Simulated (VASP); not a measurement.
# PbS (P2_1/m) in VASP: a series of runs

Runs on PbS. Level: PBE+D3(BJ). Tasks: single point.

All numbers are computed with VASP 6.6.1; they aren't measurements. Logs are shortened: lines on timing, memory, paths and dates and some standing lists are left out, and cuts for length are marked.

## (1) The cell of the first run

Symmetry: P2_1/m, No. 11, monoclinic system. Conventional cell: a = 4.196 Å, b = 4.196 Å, c = 11.987 Å, α = 90.00°, β = 98.05°, γ = 90.00°. Within 3.9 Å of Pb (site symmetry m) lie 7 S at 2.97 to 3.89 Å and 2 Pb at 3.66 Å. Pb (site symmetry m) has 6 S at 2.97 Å within 3.9 Å. S (site symmetry m) has 7 Pb at 2.97 to 3.89 Å and 2 S at 3.66 Å within 3.9 Å. Within 3.9 Å of S (site symmetry m) lie 6 Pb at 2.97 Å.

## (2) Single point, PBE+D3(BJ) (the part above a cut slid along it)

Contents of INCAR:

```
SYSTEM = PbS
ALGO = Normal
EDIFF = 1E-6
ENCUT = 520
GGA = PE
ISIF = 2
ISMEAR = 0
IVDW = 12
LASPH = .True.
LCHARG = .False.
LREAL = .False.
LWAVE = .False.
NBANDS = 50
NELM = 60
PREC = Accurate
SIGMA = 0.03
```

Contents of KPOINTS:

```
k-points
0
Gamma
  8 8 3
  0 0 0
```

Contents of POSCAR:

```
PbS
1.0
   -2.9671314639     -2.9671314639      0.0000000000
    2.9671314639     -2.9671314639      0.0000000000
   -1.1868525856     -1.1868525856     11.8685258554
Pb S
4 4
Direct
    0.4500000000      0.5000000000      0.1250000000
   -0.1500000000      0.0000000000      0.3750000000
    0.2500000000      0.5000000000      0.6250000000
   -0.3500000000      0.0000000000      0.8750000000
   -0.0500000000      0.0000000000      0.1250000000
    0.3500000000      0.5000000000      0.3750000000
   -0.2500000000      0.0000000000      0.6250000000
    0.1500000000      0.5000000000      0.8750000000
```

Potentials or basis: VASP PAW PBE potentials, release 64 (Pb_d, S).

Run with:

```sh
cat potpaw_PBE.64/Pb_d/POTCAR potpaw_PBE.64/S/POTCAR > POTCAR
mpirun -np 1 vasp_std > vasp.out
```

OUTCAR:

```text
SYSTEM = PbS
   EDIFF = 1E-6
   ENCUT = 520
   GGA = PE
   ISIF = 2
   ISMEAR = 0
   IVDW = 12
   LASPH = .True.
   LREAL = .False.
   NELM = 60
   PREC = Accurate
 IVDW          = 12

 ion  position               nearest neighbor table
   1  0.450  0.500  0.125-   6 2.97   5 2.97   5 2.97   5 2.97   5 2.97   8 3.41   4 3.66   4 3.66

   2  0.850  0.000  0.375-   5 2.97   7 2.97   6 2.97   6 2.97   6 2.97   6 2.97
   3  0.250  0.500  0.625-   6 2.97   8 2.97   7 2.97   7 2.97   7 2.97   7 2.97
   4  0.650  0.000  0.875-   7 2.97   8 2.97   8 2.97   8 2.97   8 2.97   5 3.41   1 3.66   1 3.66

   5  0.950  0.000  0.125-   2 2.97   1 2.97   1 2.97   1 2.97   1 2.97   4 3.41
   6  0.350  0.500  0.375-   1 2.97   3 2.97   2 2.97   2 2.97   2 2.97   2 2.97
   7  0.750  0.000  0.625-   2 2.97   4 2.97   3 2.97   3 2.97   3 2.97   3 2.97
   8  0.150  0.500  0.875-   3 2.97   4 2.97   4 2.97   4 2.97   4 2.97   1 3.41

  LATTYP: Found a simple monoclinic cell.
 ALAT       =     4.1961575576
 B/A-ratio  =     1.0000000000
 C/A-ratio  =     2.8565713714
 COS(beta)  =    -0.1400280084

  Lattice vectors:

 A1 = (  -2.9671314639,  -2.9671314639,   0.0000000000)
 A2 = (  -2.9671314639,   2.9671314639,   0.0000000000)
 A3 = (   1.1868525856,   1.1868525856, -11.8685258554)

Analysis of symmetry for initial positions (statically):
=====================================================================
 Subroutine PRICEL returns:
 Original cell was already a primitive cell.

 Routine SETGRP: Setting up the symmetry group for a
 simple monoclinic supercell.

 Subroutine GETGRP returns: Found  4 space group operations
 (whereof  2 operations were pure point group operations)
 out of a pool of  4 trial point group operations.

The static configuration has the point symmetry C_1h.
 The point group associated with its full space group is C_2h.

Analysis of symmetry for dynamics (positions and initial velocities):
=====================================================================
 Subroutine PRICEL returns:
 Original cell was already a primitive cell.

 Routine SETGRP: Setting up the symmetry group for a
 simple monoclinic supercell.

 Subroutine GETGRP returns: Found  4 space group operations
 (whereof  2 operations were pure point group operations)
 out of a pool of  4 trial point group operations.

The dynamic configuration has the point symmetry C_1h.
[... 116 lines left out ...]
   IBRION =     -1    ionic relax: 0-MD 1-quasi-New 2-CG
   NFREE  =      0    steps in history (QN), initial steepest desc. (CG)
   ISIF   =      2    stress and relaxation
   ISYM   =      2    0-nonsym 1-usesym 2-fastsym
   POTIM  = 0.5000    time-step for ionic-motion
   TEBEG  =    0.0;   TEEND  =   0.0 temperature during run
   PSTRESS=    0.0 pullay stress
   NELECT =      80.0000    total number of electrons
   NUPDOWN=      -1.0000    fix difference up-down
   EMIN   =  10.00;   EMAX   =-10.00  energy-range for DOS
   EFERMI =   0.00;   METHOD = LEGACY
   ISMEAR =     0;   SIGMA  =   0.03  broadening in eV -4-tet -1-fermi 0-gaus
   EFERMI_NEDOS =   21; number of points for ismear=-14 and -15
   IALGO  =     38    algorithm
   IMIX   =      4    mixing-type and parameters
     AMIX     =   0.40;   BMIX     =  1.00
     AMIX_MAG =   1.60;   BMIX_MAG =  1.00
  volume/ion in A,a.u.               =      26.12       176.28
  Fermi-wavevector in a.u.,A,eV,Ry     =   1.188698  2.246313 19.225058  1.413002
  Thomas-Fermi vector in A             =   2.324821
   LORBIT       =      0    0 simple, 1 ext, 2 COOP (PROOUT), +10 PAW based schemes
   GGA     = PE    functional components
   LHFCALC =     F    Hartree Fock is set to
   AEXX    =    0.0000 exact exchange contribution
   IVDW    =    12    specifies the selected vdW correction
   LEPSILON=     F    determine dielectric tensor
   LRPA    =     F    only Hartree local field effects (RPA)
 non-spin polarized calculation
 Gauss-broadening in eV      SIGMA  =   0.03
  energy-cutoff  :      520.00
  volume of cell :      208.98
 maximum number of plane-waves:      5662
   NGX = 15   NGY = 15   NGZ = 45

 number of electron      79.9999998 magnetization

 Free energy of the ion-electron system (eV)
  ---------------------------------------------------
  ext. energy  EPLUGINS =         0.00000000
  ---------------------------------------------------
  free energy    TOTEN  =       -34.62500864 eV

  energy without entropy =      -34.62500864  energy(sigma->0) =      -34.62500864

 E-fermi :   5.6665     XC(G=0):  -9.7054

 val. band max:        5.5089529859   @ k =   0.5000   0.0000   0.3333
 cond. band min:       6.1362348790   @ k =   0.0000   0.5000   0.0000
 fundamental gap:      0.6272818931
 Fermi energy:         5.6665022869

 k-point     1 :       0.0000    0.0000    0.0000
  band No.  band energies     occupation
      1     -11.2612      2.00000
      2     -11.2345      2.00000
      3     -11.2168      2.00000
      4     -11.1634      2.00000
      5     -11.1437      2.00000
      6     -11.1347      2.00000
[... 1261 lines left out ...]
     49      10.7140      0.00000
     50      10.7142      0.00000

 [... further k-points ...]

------------------------ aborting loop because EDIFF is reached ----------------------------------------

 Edisp (eV)   -2.78062

 E8    (eV) :    -1.2533

  FORCE on cell =-STRESS in cart. coord.  units (eV):
  Direction    XX          YY          ZZ          XY          YZ          ZX
  --------------------------------------------------------------------------------------
  -------------------------------------------------------------------------------------
  Total      -0.87336    -0.87336    -2.51065    -1.09843     0.45933     0.45933
  in kB      -6.69579    -6.69579   -19.24850    -8.42136     3.52154     3.52154
  external pressure =      -10.88 kB  Pullay stress =        0.00 kB

 VOLUME and BASIS-vectors are now :
 -----------------------------------------------------------------------------
  energy-cutoff  :      520.00
  volume of cell :      208.98
      direct lattice vectors                 reciprocal lattice vectors
    -2.967131464 -2.967131464  0.000000000    -0.168512924 -0.168512924 -0.033702585
     2.967131464 -2.967131464  0.000000000     0.168512924 -0.168512924  0.000000000
    -1.186852586 -1.186852586 11.868525855     0.000000000  0.000000000  0.084256462

 POSITION                                       TOTAL-FORCE (eV/Angst)
 -----------------------------------------------------------------------------------
     -0.00000     -2.96713      1.48357         0.101960      0.101960      0.252427
     -2.96713     -2.96713      4.45070         0.003832      0.003832     -0.340460
     -0.00000     -2.96713      7.41783        -0.003832     -0.003832      0.340460
     -2.96713     -2.96713     10.38496        -0.101960     -0.101960     -0.252427
     -2.96713     -2.96713      1.48357        -0.001819     -0.001819      0.389201
     -0.00000     -2.96713      4.45070         0.009548      0.009548     -0.374911
     -2.96713     -2.96713      7.41783        -0.009548     -0.009548      0.374911
     -0.00000     -2.96713     10.38496         0.001819      0.001819     -0.389201
 -----------------------------------------------------------------------------------
    total drift:                               -0.000001     -0.000001      0.000009

  FREE ENERGIE OF THE ION-ELECTRON SYSTEM (eV)
  ---------------------------------------------------
  free  energy   TOTEN  =       -37.4056254459 eV

  energy  without entropy=      -37.4056254459  energy(sigma->0) =      -37.40562545
```

stdout:

```text
POSCAR found type information on POSCAR PbS
 POSCAR found :  2 types and       8 ions
 scaLAPACK will be used
 LDA part: xc-table for (Slater+PW92), standard interpolation
 POSCAR, INCAR and KPOINTS ok, starting setup
 FFT: planning ... GRIDC
 FFT: planning ... GRID_SOFT
 FFT: planning ... GRID
 WAVECAR not read
 entering main loop
```

Wall time 17 min (1 thread of Intel Xeon 8259CL, shared host); peak memory 0.63 GiB.

Results:

```yaml
Free_energy: -37.4056 eV
Pressure: -1.1 GPa
Largest_force: 0.389 eV/Å
Band_gap_on_the_k_mesh: 0.63 eV (least direct gap 0.70 eV)
Dispersion_energy_per_atom: -0.348 eV
```

Forces on the atoms (eV/Å):
```
Pb   0.102  0.102  0.252
Pb   0.004  0.004 -0.340
Pb  -0.004 -0.004  0.340
Pb  -0.102 -0.102 -0.252
S   -0.002 -0.002  0.389
S    0.010  0.010 -0.375
S   -0.010 -0.010  0.375
S    0.002  0.002 -0.389
```

Levels at points of the mesh, in eV from the valence-band top:
| k point | band 38 | band 39 | band 40 | band 41 | band 42 | band 43 |
| --- | --- | --- | --- | --- | --- | --- |
| (0.00, 0.00, 0.00) | -1.60 | -1.46 | -1.37 | 1.73 | 3.17 | 4.30 |
| (0.50, 0.00, 0.00) | -0.37 | -0.12 | -0.04 | 0.76 | 1.00 | 1.64 |
| (0.00, 0.50, 0.00) | -0.32 | -0.20 | -0.20 | 0.63 | 0.63 | 1.45 |
| (0.50, 0.50, 0.00) | -2.57 | -1.00 | -1.00 | 2.29 | 2.29 | 4.21 |

Caveat: the cell differs from its parent crystal (the part above a cut slid along it); spin-orbit coupling is left out, which moves the levels of the heavy elements. A k mesh can miss the band edges.

## (3) Single point, PBE+D3(BJ) (the part above a cut slid along it)

Contents of INCAR:

```
SYSTEM = PbS
  PREC = Accurate
  ENCUT = 520
  EDIFF = 1E-7
  ISMEAR = 0
  SIGMA = 0.03
  LREAL = .FALSE.
  LASPH = .TRUE.
  NELM = 80
  ALGO = Normal
  ISIF = 2
  LWAVE = .FALSE.
  LCHARG = .FALSE.
  GGA = PE
  IVDW = 12
  NBANDS = 50
```

Contents of KPOINTS:

```
regular mesh
0
G
  8 8 3
  0 0 0
```

Contents of POSCAR:

```
PbS
1.0
   -2.9671314639     -2.9671314639      0.0000000000
    2.9671314639     -2.9671314639      0.0000000000
   -0.5934262928     -0.5934262928     11.8685258554
Pb S
4 4
Direct
    0.4750000000      0.5000000000      0.1250000000
   -0.0750000000      0.0000000000      0.3750000000
    0.3750000000      0.5000000000      0.6250000000
   -0.1750000000      0.0000000000      0.8750000000
   -0.0250000000      0.0000000000      0.1250000000
    0.4250000000      0.5000000000      0.3750000000
   -0.1250000000      0.0000000000      0.6250000000
    0.3250000000      0.5000000000      0.8750000000
```

Potentials or basis: VASP PAW PBE potentials, release 64 (Pb_d, S).

Run with:

```sh
cat potpaw_PBE.64/Pb_d/POTCAR potpaw_PBE.64/S/POTCAR > POTCAR
mpirun -np 1 vasp_std > vasp.out
```

It took 8.9 min on 1 thread of Intel Xeon Platinum 8488C (Sapphire Rapids), shared host; peak memory 0.62 GiB.

Results (log left out):

```yaml
Free_energy: -37.6352 eV
Pressure: -0.4 GPa
Largest_force: 0.230 eV/Å
Band_gap_on_the_k_mesh: 0.38 eV (least direct gap 0.43 eV)
Dispersion_energy_per_atom: -0.347 eV
```

Forces on the atoms (eV/Å):
```
Pb   0.138  0.138  0.121
Pb   0.006  0.006 -0.134
Pb  -0.006 -0.006  0.134
Pb  -0.138 -0.138 -0.121
S    0.060  0.060  0.147
S    0.017  0.017 -0.148
S   -0.017 -0.017  0.148
S   -0.060 -0.060 -0.147
```

Stress tensor (GPa, compression positive):
```
-0.28 -0.38  0.66
-0.38 -0.28  0.66
 0.66  0.66 -0.75
```

Levels at points of the mesh, in eV from the valence-band top:
| k point | band 37 | band 38 | band 39 | band 40 | band 41 | band 42 | band 43 | band 44 |
| --- | --- | --- | --- | --- | --- | --- | --- | --- |
| (0.00, 0.00, 0.00) | -2.04 | -1.79 | -1.66 | -1.63 | 2.16 | 2.72 | 4.00 | 4.58 |
| (0.50, 0.00, 0.00) | -0.80 | -0.59 | -0.13 | 0.00 | 0.43 | 0.69 | 1.48 | 1.54 |
| (0.00, 0.50, 0.00) | -0.59 | -0.59 | -0.05 | -0.05 | 0.38 | 0.38 | 1.34 | 1.34 |
| (0.50, 0.50, 0.00) | -3.04 | -3.04 | -0.99 | -0.99 | 2.18 | 2.18 | 3.99 | 3.99 |

Caveat: the cell differs from its parent crystal (the part above a cut slid along it); spin-orbit coupling is left out, which moves the levels of the heavy elements. A k mesh can miss the band edges.
